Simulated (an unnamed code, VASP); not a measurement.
# Two plane-wave programs on Sr3ZrO4

```
CELL_PARAMETERS angstrom
5.01123 0.00000 0.00000
0.00000 5.01123 0.00000
0.00000 0.00000 5.01123
ATOMIC_POSITIONS crystal
Sr 0.00000 0.00000 0.50000
Sr 0.00000 0.50000 0.00000
Sr 0.50000 0.00000 0.00000
Zr 0.50000 0.50000 0.50000
O 0.00000 0.00000 0.00000
O 0.50000 0.50000 0.00000
O 0.50000 0.00000 0.50000
O 0.00000 0.50000 0.50000
```

Alike in both runs: task single point; functional PBE; k mesh 8 × 8 × 8; occupations gaussian, width 0.1 eV; no spin polarisation; Hubbard terms Zr d U = 1.0 eV.

```csv
,VASP,unnamed code
version,VASP 6.6.1,unnamed code
potentials or method,"VASP PAW PBE potentials, release 64 (Sr_sv, Zr_sv, O)","scalar-relativistic, plane waves, PAW"
plane-wave cutoff (eV),600,420
valence electrons in the cell,66,66
```

```tsv
	VASP	unnamed code	unnamed code less VASP
gap on the k mesh at the Fermi level (eV)	none	none	-
pressure (GPa)	0.7	0.2	-0.51
```

The programs project onto different local orbitals, so the same U acts differently, and such runs can settle in different states. A gap of «none» marks a metal or a gap that the smearing closes. The unnamed code's warnings: filled band counts differ across k points.

Time and hardware:

|  | VASP | unnamed code |
| --- | --- | --- |
| wall time | not given | 14 s |
| run on | 1 core | 1 thread |
| processor | virtual AMD Turin | Intel Xeon Platinum 8375C (Ice Lake) |
| launch command | `mpirun -np 1 vasp_std > vasp.out` | `dft run input.yaml --threads 1 --pin off --max-ram 2048MiB --backend cpu --events-out ev --progress --plain --runs-dir out` |

Each time is that of a single run on a host shared with other jobs, which can slow it. A time includes anything else that the run computed. The unnamed code was a development build.
